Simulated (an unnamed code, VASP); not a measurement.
# FeO: VASP beside the unnamed code

```
Fe O
1.0
     0.00000    2.15540    2.15540
     2.15540    0.00000    2.15540
     2.15540    2.15540    0.00000
Fe O
1 1
Direct
  0.00000 0.00000 0.00000
  0.50000 0.50000 0.50000
```

Alike in both runs: task single point; functional RPBE; dispersion D4; k mesh 11 × 11 × 11; occupations tetrahedron; collinear spin.

|  | VASP | unnamed code |
| --- | --- | --- |
| version | VASP 6.6.1 | unnamed code |
| potentials or method | VASP PAW PBE potentials, release 64 (Fe_sv, O) | SSSP precision PAW |
| plane-wave cutoff (eV) | 700 | 1225 |
| valence electrons in the cell | 22 | 22 |

VASP gave:

* gap on the k mesh at the Fermi level (eV): none
* pressure (GPa): -4.9
* net moment per atom (μB): 2.00
* size of the moment on the site where the two differ most (μB): 3.49

Q: Which values does the unnamed code return?

A: gap on the k mesh at the Fermi level (eV): none; pressure (GPa): -3.3; net moment per atom (μB): 2.00; size of the moment on the site where the two differ most (μB): 3.46.

VASP's potentials were made for PBE, not for RPBE. Site moments also hang on the region over which each program counts them. A gap of «none» marks a metal or a gap that the smearing closes.

How long it took:

|  | VASP | unnamed code |
| --- | --- | --- |
| wall time | not given | 16 s |
| run on | 1 core | 1 thread |
| processor | AMD EPYC 9R45 (Zen 5) | Arm Neoverse V2 |
| launch command | `mpirun -np 1 vasp_std > vasp.out` | `dft run input.yaml --threads 1 --pin off --max-ram 2560MiB --backend cpu --events-out ev --progress --plain --runs-dir out` |

Each run was timed once on a host shared with other jobs, which can slow it. A time includes anything else that the run computed. The unnamed code was a development build.
